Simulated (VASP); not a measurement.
# Au in VASP: relaxation of the atoms with LDA

Aim: the relaxation of the atoms of Au with LDA.

Everything below comes from runs of VASP 6.6.1. Logs are shortened: lines on timing, memory, paths and dates and some standing lists are left out, and cuts for length are marked.

## (1) The cell of the first run

The cell holds a slab with vacuum, 16 atoms: a = 8.160 Å, b = 5.770 Å, c = 15.327 Å, α = 90.00°, β = 90.00°, γ = 90.00°.

## (2) Relaxation of the atoms, LDA

File INCAR:

```
SYSTEM = Au
PREC = Accurate
ENCUT = 520
EDIFF = 1E-7
ISMEAR = -1
SIGMA = 0.1
LREAL = Auto
LASPH = .True.
NELM = 100
ALGO = Normal
ISIF = 2
LWAVE = .False.
LCHARG = .False.
IBRION = 2
NSW = 45
EDIFFG = -0.08
LUSENCCL = .False.
```

File KPOINTS:

```
regular mesh
0
Gamma
  2 3 1
  0 0 0
```

File POSCAR:

```
Au
1.0
    8.1600000000      0.0000000000      0.0000000000
    0.0000000000      5.7699910000      0.0000000000
    0.0000000000      0.0000000000     15.3274940000
Au
16
Selective dynamics
Direct
    0.2500000000      0.2500000000      0.0652422000  F F F
    0.7500000000      0.2500000000      0.0652422000  F F F
    0.2500000000      0.7500000000      0.0652422000  F F F
    0.7500000000      0.7500000000      0.0652422000  F F F
    0.0000000000      0.0000000000      0.1593540000  T T T
    0.5000000000      0.0000000000      0.1593540000  T T T
    0.0000000000      0.5000000000      0.1593540000  T T T
    0.5000000000      0.5000000000      0.1593540000  T T T
    0.2500000000      0.2500000000      0.2534658000  T T T
    0.7500000000      0.2500000000      0.2534658000  T T T
    0.2500000000      0.7500000000      0.2534658000  T T T
    0.7500000000      0.7500000000      0.2534658000  T T T
    0.0000000000      0.0000000000      0.3475776000  T T T
    0.5000000000      0.0000000000      0.3475776000  T T T
    0.0000000000      0.5000000000      0.3475776000  T T T
    0.5000000000      0.5000000000      0.3475776000  T T T
```

Potentials or basis: VASP PAW LDA potentials, release 64 (Au).

The run is started by

```sh
> cat potpaw_LDA.64/Au/POTCAR > POTCAR
> mpirun -np 1 vasp_std > vasp.out
```

OUTCAR:

```text
SYSTEM = Au
   PREC = Accurate
   ENCUT = 520
   EDIFF = 1E-7
   ISMEAR = -1
   LREAL = Auto
   LASPH = .True.
   NELM = 100
   ISIF = 2
   IBRION = 2
   NSW = 45
   EDIFFG = -0.08

 ion  position               nearest neighbor table
   1  0.250  0.250  0.065-   3 2.88   3 2.88   6 2.88   7 2.88   8 2.88   5 2.88   9 2.88
   2  0.750  0.250  0.065-   4 2.88   4 2.88   6 2.88   7 2.88   8 2.88   5 2.88  10 2.88
   3  0.250  0.750  0.065-   1 2.88   1 2.88   6 2.88   7 2.88   8 2.88   5 2.88  11 2.88
   4  0.750  0.750  0.065-   2 2.88   2 2.88   6 2.88   7 2.88   8 2.88   5 2.88  12 2.88
   5  0.000  0.000  0.159-   7 2.88   7 2.88   3 2.88   4 2.88   1 2.88   9 2.88  10 2.88  11 2.88
                            12 2.88   2 2.88  13 2.88
   6  0.500  0.000  0.159-   8 2.88   8 2.88   3 2.88   4 2.88   1 2.88   9 2.88  10 2.88  11 2.88
                            12 2.88   2 2.88  14 2.88
   7  0.000  0.500  0.159-   5 2.88   5 2.88   3 2.88   4 2.88   1 2.88   9 2.88  10 2.88  11 2.88
                            12 2.88   2 2.88  15 2.88
   8  0.500  0.500  0.159-   6 2.88   6 2.88   3 2.88   4 2.88   1 2.88   9 2.88  10 2.88  11 2.88
                            12 2.88   2 2.88  16 2.88
   9  0.250  0.250  0.253-  11 2.88  11 2.88   7 2.88   8 2.88   5 2.88  13 2.88  14 2.88  15 2.88
                            16 2.88   6 2.88   1 2.88
  10  0.750  0.250  0.253-  12 2.88  12 2.88   7 2.88   8 2.88   5 2.88  13 2.88  14 2.88  15 2.88
                            16 2.88   6 2.88   2 2.88
  11  0.250  0.750  0.253-   9 2.88   9 2.88   7 2.88   8 2.88   5 2.88  13 2.88  14 2.88  15 2.88
[... 15 lines left out ...]
 A1 = (   0.0000000000,  -5.7699910000,   0.0000000000)
 A2 = (   8.1600000000,   0.0000000000,   0.0000000000)
 A3 = (   0.0000000000,   0.0000000000,  15.3274940000)

Analysis of symmetry for initial positions (statically):
=====================================================================
 Subroutine PRICEL returns following result:

  LATTYP: Found a simple orthorhombic cell.
 ALAT       =     2.8849955000
 B/A-ratio  =     1.4142136444
 C/A-ratio  =     5.3128311639
[... 12 lines left out ...]
 Subroutine GETGRP returns: Found  8 space group operations
 (whereof  4 operations were pure point group operations)
 out of a pool of  8 trial point group operations.

The static configuration has the point symmetry C_2v.
 The point group associated with its full space group is D_2h.

Analysis of symmetry for dynamics (positions and initial velocities):
=====================================================================
 Subroutine PRICEL returns following result:

  LATTYP: Found a simple orthorhombic cell.
 ALAT       =     2.8849955000
 B/A-ratio  =     1.4142136444
 C/A-ratio  =     5.3128311639
[... 12 lines left out ...]
 Subroutine GETGRP returns: Found  8 space group operations
 (whereof  4 operations were pure point group operations)
 out of a pool of  8 trial point group operations.

The dynamic configuration has the point symmetry C_2v.
 The point group associated with its full space group is D_2h.

Analysis of constrained symmetry for selective dynamics:
=====================================================================
 Subroutine PRICEL returns following result:

  LATTYP: Found a simple orthorhombic cell.
 ALAT       =     2.8849955000
 B/A-ratio  =     1.4142136444
 C/A-ratio  =     5.3128311639
[... 12 lines left out ...]
 Subroutine GETGRP returns: Found  4 space group operations
 (whereof  4 operations were pure point group operations)
 out of a pool of  8 trial point group operations.

The constrained configuration has the point symmetry C_2v.

 Subroutine INISYM returns: Found  4 space group operations
 (whereof  4 operations are pure point group operations),
 and found     4 'primitive' translations

----------------------------------------------------------------------------------------

                                     Primitive cell

  volume of cell :     180.4166

  direct lattice vectors                    reciprocal lattice vectors
     0.000000000 -2.884995500  0.000000000     0.000000000 -0.346620991  0.000000000
     4.080000000  0.000000000  0.000000000     0.245098039  0.000000000 -0.000000000
     0.000000000  0.000000000 15.327494000    -0.000000000  0.000000000  0.065242237

  length of vectors
     2.884995500  4.080000000 15.327494000     0.346620991  0.245098039  0.065242237

  position of ions in fractional coordinates (direct lattice)
     0.500000000  0.500000000  0.065242200
     0.000000000  0.000000000  0.159354000
     0.500000000  0.500000000  0.253465800
     0.000000000  0.000000000  0.347577600

  ion indices of the primitive-cell ions
   primitive index   ion index
                 1           1
                 2           5
                 3           9
                 4          13

----------------------------------------------------------------------------------------

 KPOINTS: regular mesh

Automatic generation of k-mesh.
 Grid dimensions read from file:
 generate k-points for:    2    3    1

 Generating k-lattice:

  Cartesian coordinates                     Fractional coordinates (reciprocal lattice)
     0.061274510  0.000000000  0.000000000     0.500000000  0.000000000  0.000000000
     0.000000000  0.057770165  0.000000000     0.000000000  0.333333333  0.000000000
     0.000000000  0.000000000  0.065242237     0.000000000  0.000000000  1.000000000

  Length of vectors
     0.061274510  0.057770165  0.065242237

  Shift w.r.t. Gamma in fractional coordinates (k-lattice)
     0.000000000  0.000000000  0.000000000

 Subroutine IBZKPT returns following result:
 ===========================================

 Found      4 irreducible k-points:

 Following reciprocal coordinates:
            Coordinates               Weight
  0.000000  0.000000  0.000000      1.000000
  0.500000  0.000000  0.000000      1.000000
  0.000000  0.333333  0.000000      2.000000
  0.500000  0.333333  0.000000      2.000000
   k-points           NKPTS =      4   k-points in BZ     NKDIM =      4   number of bands    NBANDS=    105
   number of dos      NEDOS =    301   number of ions     NIONS =     16
   total plane-waves  NPLWV = 368640
   dimension x,y,z NGX =    64 NGY =   48 NGZ =  120
   dimension x,y,z NGXF=   128 NGYF=   96 NGZF=  240
   ions per type =              16
   NGX,Y,Z   is equivalent  to a cutoff of  13.04, 13.83, 13.02 a.u.
   NGXF,Y,Z  is equivalent  to a cutoff of  26.08, 27.66, 26.03 a.u.
 SYSTEM =  Au
   PREC   = accura    normal or accurate (medium, high low for compatibility)
   ISTART =      0    job   : 0-new  1-cont  2-samecut
   ICHARG =      2    charge: 1-file 2-atom 10-const
   ISPIN  =      1    spin polarized calculation?
   LNONCOLLINEAR =      F non collinear calculations
   LSORBIT =      F    spin-orbit coupling
   LASPH  =      T    aspherical Exc in radial PAW
   ENCUT  =  520.0 eV  38.22 Ry    6.18 a.u.  15.17 10.73 28.50*2*pi/ulx,y,z
   NELM   =    100;   NELMIN=  2; NELMDL= -5     # of ELM steps
   EDIFF  = 0.1E-06   stopping-criterion for ELM
   LREAL  =      T    real-space projection
   EDIFFG = -.8E-01   stopping-criterion for IOM
   NSW    =     45    number of steps for IOM
   IBRION =      2    ionic relax: 0-MD 1-quasi-New 2-CG
   NFREE  =      1    steps in history (QN), initial steepest desc. (CG)
   ISIF   =      2    stress and relaxation
   ISYM   =      2    0-nonsym 1-usesym 2-fastsym
   POTIM  = 0.5000    time-step for ionic-motion
   TEBEG  =    0.0;   TEEND  =   0.0 temperature during run
   PSTRESS=    0.0 pullay stress
   NELECT =     176.0000    total number of electrons
   NUPDOWN=      -1.0000    fix difference up-down
   EMIN   =  10.00;   EMAX   =-10.00  energy-range for DOS
   EFERMI =   0.00;   METHOD = LEGACY
   ISMEAR =    -1;   SIGMA  =   0.10  broadening in eV -4-tet -1-fermi 0-gaus
   EFERMI_NEDOS =   21; number of points for ismear=-14 and -15
   IALGO  =     38    algorithm
   IMIX   =      4    mixing-type and parameters
     AMIX     =   0.40;   BMIX     =  1.00
     AMIX_MAG =   1.60;   BMIX_MAG =  1.00
  volume/ion in A,a.u.               =      45.10       304.38
  Fermi-wavevector in a.u.,A,eV,Ry     =   1.022822  1.932854 14.233948  1.046166
  Thomas-Fermi vector in A             =   2.156523
   LORBIT       =      0    0 simple, 1 ext, 2 COOP (PROOUT), +10 PAW based schemes
   GGA     = CA    functional components
   LHFCALC =     F    Hartree Fock is set to
   AEXX    =    0.0000 exact exchange contribution
   IVDW    =     0    specifies the selected vdW correction
   LEPSILON=     F    determine dielectric tensor
   LRPA    =     F    only Hartree local field effects (RPA)
 conjugate gradient relaxation of ions
 non-spin polarized calculation
  energy-cutoff  :      520.00
  volume of cell :      721.67
 maximum number of plane-waves:     19462
 NGX is ok and might be reduce to    64

--------------------------------------- Ionic step        1  -------------------------------------------

 number of electron     176.0000010 magnetization

 Free energy of the ion-electron system (eV)
  ---------------------------------------------------
  ext. energy  EPLUGINS =         0.00000000
  ---------------------------------------------------
  free energy    TOTEN  =       -61.91268243 eV

  energy without entropy =      -61.66779562  energy(sigma->0) =      -61.79023903

------------------------ aborting loop because EDIFF is reached ----------------------------------------

  FORCE on cell =-STRESS in cart. coord.  units (eV):
  Direction    XX          YY          ZZ          XY          YZ          ZX
  --------------------------------------------------------------------------------------
  -------------------------------------------------------------------------------------
  Total      -16.5220590    -35.6120726     -7.9264922      0.0000000      0.0000000      0.0000000
  in kB      -36.6807580    -79.0626530    -17.5976701      0.0000000      0.0000000      0.0000000
  external PRESSURE =     -44.4470270 kB  Pullay stress =       0.0000000 kB
[... 287 lines left out ...]
--------------------------------------- Ionic step        7  -------------------------------------------

 number of electron     176.0000005 magnetization

 Free energy of the ion-electron system (eV)
  ---------------------------------------------------
  ext. energy  EPLUGINS =         0.00000000
  ---------------------------------------------------
  free energy    TOTEN  =       -62.84536072 eV

  energy without entropy =      -62.62059966  energy(sigma->0) =      -62.73298019

 E-fermi :   0.1564     XC(G=0):  -6.0205

 val. band max:       -0.1121708676   @ k =   0.5000   0.0000   0.0000
 cond. band min:       0.1569868677   @ k =   0.0000   0.3333   0.0000
 fundamental gap:      0.2691577352
 Fermi energy:         0.1563788657

 k-point     1 :       0.0000    0.0000    0.0000
  band No.  band energies     occupation
      1      -8.7241      2.00000
      2      -6.9307      2.00000
      3      -6.9195      2.00000
      4      -6.8793      2.00000
      5      -6.5346      2.00000
      6      -6.3871      2.00000
[... 401 lines left out ...]
     99       4.2823      0.00000
    100       4.2823      0.00000
 [bands above 100 left out]

------------------------ aborting loop because EDIFF is reached ----------------------------------------

  FORCE on cell =-STRESS in cart. coord.  units (eV):
  Direction    XX          YY          ZZ          XY          YZ          ZX
  --------------------------------------------------------------------------------------
  -------------------------------------------------------------------------------------
  Total        3.0364853    -21.8864961     -0.2204010      0.0000000      0.0000000      0.0000000
  in kB        6.7413257    -48.5903886     -0.4893141      0.0000000      0.0000000      0.0000000
  external PRESSURE =     -14.1127923 kB  Pullay stress =       0.0000000 kB
[... 31 lines left out ...]
  FREE ENERGIE OF THE ION-ELECTRON SYSTEM (eV)
  ---------------------------------------------------
  free  energy   TOTEN  =       -62.8453607206 eV

  energy  without entropy=      -62.6205996625  energy(sigma->0) =      -62.73298019

 reached required accuracy - stopping structural energy minimisation
```

Wall time 2.9 min (1 × NVIDIA H100 80GB with 1 thread of Intel Xeon 8481C, shared host); peak memory 1.5 GiB.

What came out:

| Quantity | Value |
| --- | --- |
| Free energy | -62.8454 eV |
| Energy gained by relaxing | 58.3 meV/atom |
| Ionic steps | 7 |
| Band gap on the k mesh | zero (bands 88 and 89 overlap by 0.15 eV) |

Step by step:
```tsv
step	energy change (eV)	largest force on free atoms (eV/Å)	pressure (GPa)
1	0.0000	0.7063	-4.44
2	-0.2493	0.5859	-4.40
3	-0.6236	0.2744	-3.71
4	-0.6379	0.3086	-3.47
5	-0.6908	0.2908	-3.29
6	-0.8221	0.2189	-2.72
7	-0.9327	0.0289	-1.41
```

Final structure:
```yaml
crystal:
  lattice:
    - [8.16000, 0.00000, 0.00000]
    - [0.00000, 5.76999, 0.00000]
    - [0.00000, 0.00000, 15.32749]
  atoms:
    - { symbol: Au, position: [0.25000, 0.25000, 0.06524] }
    - { symbol: Au, position: [0.75000, 0.25000, 0.06524] }
    - { symbol: Au, position: [0.25000, 0.75000, 0.06524] }
    - { symbol: Au, position: [0.75000, 0.75000, 0.06524] }
    - { symbol: Au, position: [0.00000, 0.00000, 0.13714] }
    - { symbol: Au, position: [0.50000, 0.00000, 0.13714] }
    - { symbol: Au, position: [0.00000, 0.50000, 0.13714] }
    - { symbol: Au, position: [0.50000, 0.50000, 0.13714] }
    - { symbol: Au, position: [0.25000, 0.25000, 0.25042] }
    - { symbol: Au, position: [0.75000, 0.25000, 0.25042] }
    - { symbol: Au, position: [0.25000, 0.75000, 0.25042] }
    - { symbol: Au, position: [0.75000, 0.75000, 0.25042] }
    - { symbol: Au, position: [0.00000, 0.00000, 0.32312] }
    - { symbol: Au, position: [0.50000, 0.00000, 0.32312] }
    - { symbol: Au, position: [0.00000, 0.50000, 0.32312] }
    - { symbol: Au, position: [0.50000, 0.50000, 0.32312] }
```

Caveat: the k points lie up to 0.38 Å⁻¹ apart; there is no dipole correction, which matters where the two faces differ; spin-orbit coupling is left out, which moves the levels of the heavy elements.

The gap in the log of VASP goes by the Fermi energy; the results here count the filled bands.